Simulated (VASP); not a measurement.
Set up this calculation in VASP 6.6.1, as the native input.

```yaml
Task: single point
Functional: PBE
Dispersion: D3(BJ)
Potentials_or_basis: VASP PAW PBE potentials, release 64 (B, N)
Cutoff: 520 eV
k_mesh: 12 × 12 × 12
Occupations: gaussian, width 0.01 eV
Spin: no spin polarisation
Dipole_correction: no
Further_INCAR_settings: ALGO = Normal; EDIFF = 1e-06; NBANDS = 11
```

The structure of BN lies in POSCAR:

```
BN
1.0
    2.4902264169      0.0022634038     -0.2362181539
   -1.2358622829      2.1619168260      0.2362028821
   -0.9516255296     -0.8940193700      3.1918332104
B N
1 1
Direct
    0.9912911389      0.9915497733     -0.0057730878
    0.6568578611      0.3243342267      0.9925780878
```

These files were run (other wordings do the same):

INCAR

```
PREC = Accurate ; ENCUT = 520
EDIFF = 1E-6 ; ISMEAR = 0
SIGMA = 0.01 ; LREAL = False
LASPH = True ; NELM = 60
ALGO = Normal ; ISIF = 2
LWAVE = False ; LCHARG = False
GGA = PE ; IVDW = 12
NBANDS = 11
```

KPOINTS

```
regular mesh
0
Gamma
  12 12 12
```

Potentials or basis: VASP PAW PBE potentials, release 64 (B, N).

Command:

```sh
$ cat potpaw_PBE.64/B/POTCAR potpaw_PBE.64/N/POTCAR > POTCAR
$ mpirun -np 1 vasp_std > vasp.out
```

It gave:

```yaml
Pressure: 2.1 GPa
Band_gap_on_the_k_mesh: 4.08 eV (least direct gap 4.73 eV)
Dispersion_energy_per_atom: -0.152 eV
```

It took 2 min on 1 thread of Intel(R) Xeon(R) Platinum 8259CL CPU @ 2.50GHz (Skylake/Cascade Lake), with other jobs on the host, peak memory 0.2 GiB.
